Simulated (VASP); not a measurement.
Wanted: the native input for a VASP 6.6.1 run.

- Task: single point
- Functional: PBE
- Potentials or basis: VASP PAW PBE potentials, release 64 (Er_3, Br), 4f in core
- Cutoff: 500 eV
- k mesh: 8 × 8 × 8
- Occupations: gaussian, width 0.1 eV
- Spin: no spin polarisation
- Dipole correction: no
- Further INCAR settings: ALGO = Normal; EDIFF = 1e-06; NBANDS = 30

The structure of Er4Br lies in POSCAR:

```
Er4Br
1.0
   -2.8062998686      2.8062998686      4.6853279988
    2.8062998686     -2.8062998686      4.6853279988
    2.8062998686      2.8062998686     -4.6853279988
Er Br
4 1
Direct
    0.5000000000      0.0000000000      0.5000000000
    0.0000000000      0.5000000000      0.5000000000
    0.2047475638      0.2047475638      0.0000000000
    0.7952524362      0.7952524362      0.0000000000
    0.5000000000      0.5000000000      0.0000000000
```

The cell was generated, and may not be a known phase.

One way to write it, as run:

INCAR

```
ALGO = Normal ; EDIFF = 1E-6
ENCUT = 500 ; GGA = PE
GGA_COMPAT = False ; ISIF = 2
ISMEAR = 0 ; LASPH = True
LCHARG = False ; LMAXMIX = 6
LREAL = False ; LWAVE = False
NBANDS = 30 ; NELM = 200
PREC = Accurate ; SIGMA = 0.1
```

KPOINTS

```
k-points
0
Gamma
  8 8 8
```

Potentials or basis: VASP PAW PBE potentials, release 64 (Er_3, Br), 4f in core.

Run with:

```bash
$ cat potpaw_PBE.64/Er_3/POTCAR potpaw_PBE.64/Br/POTCAR > POTCAR
$ mpirun -np 1 vasp_std > vasp.out
```

It gave:

```yaml
Pressure: 0.3 GPa
Largest_force: 0.013 eV/Å
Band_gap_on_the_k_mesh: zero (an odd number of electrons rules out a gap without spin polarisation)
```

Caveat: spin-orbit coupling is left out, which moves the levels of the heavy elements; the 4f electrons are frozen in the core, so they carry no moment and show no levels; the run has no spin polarisation.

It took 5.4 min on 1 thread of Intel(R) Xeon(R) Platinum 8259CL CPU @ 2.50GHz (Skylake/Cascade Lake), with other jobs on the host, peak memory 0.45 GiB.
